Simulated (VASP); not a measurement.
Write the native input for VASP 6.6.1 that does the following.

```yaml
Task: single point
Functional: PBE
Potentials_or_basis: VASP PAW PBE potentials, release 64 (Si, Sn_d)
Cutoff: 520 eV
k_mesh: 6 × 6 × 1
Occupations: gaussian, width 0.1 eV
Spin: no spin polarisation
Dipole_correction: no
Further_INCAR_settings: ALGO = Normal; EDIFF = 1e-06; NBANDS = 51
```

The structure of Si3Sn2 lies in POSCAR:

```
Si3Sn2
1.0
    3.5405039891     -0.0000000033      0.0000000000
   -1.7702519917      3.0661663985      0.0000000000
    0.0000000000      0.0000000000     19.8223702560
Si Sn
6 4
Direct
    0.6666666667      0.3333333333      0.7500000000
    0.6666666667      0.3333333333      0.1801332203
    0.6666666667      0.3333333333      0.3198667797
    0.3333333333      0.6666666667      0.6801332203
    0.3333333333      0.6666666667      0.8198667797
    0.3333333333      0.6666666667      0.2500000000
    0.6666666667      0.3333333333      0.9322278599
    0.6666666667      0.3333333333      0.5677721401
    0.3333333333      0.6666666667      0.0677721401
    0.3333333333      0.6666666667      0.4322278599
```

One way to write it, as run:

INCAR

```
SYSTEM = Si3Sn2
ALGO     = Normal         ! electronic algorithm
EDIFF    = 1E-6           ! SCF threshold, eV
ENCUT    = 520            ! plane-wave cutoff, eV
GGA      = PE             ! functional
ISIF     = 2              ! what is computed and relaxed
ISMEAR   = 0              ! smearing method
LASPH    = .TRUE.         ! aspherical terms in the spheres
LCHARG   = .FALSE.        ! write CHGCAR
LREAL    = .FALSE.        ! projectors in reciprocal space
LWAVE    = .FALSE.        ! write WAVECAR
NBANDS   = 51             ! bands
NELM     = 100            ! most SCF steps
PREC     = Accurate       ! precision mode
SIGMA    = 0.1            ! smearing width, eV
```

KPOINTS

```
k-points
0
G
  6 6 1
  0 0 0
```

Potentials or basis: VASP PAW PBE potentials, release 64 (Si, Sn_d).

Launch:

```console
$ cat potpaw_PBE.64/Si/POTCAR potpaw_PBE.64/Sn_d/POTCAR > POTCAR
$ mpirun -np 1 vasp_std > vasp.out
```

It gave:

```yaml
Pressure: 0.1 GPa
Largest_force: 0.038 eV/Å
Band_gap_on_the_k_mesh: zero (bands 40 and 41 overlap by 3.95 eV)
```

Caveat: spin-orbit coupling is left out, which moves the levels of the heavy elements.

It took 60 s on 1 thread of Intel(R) Xeon(R) 6975P-C (Granite Rapids), with other jobs on the host, peak memory 0.34 GiB.
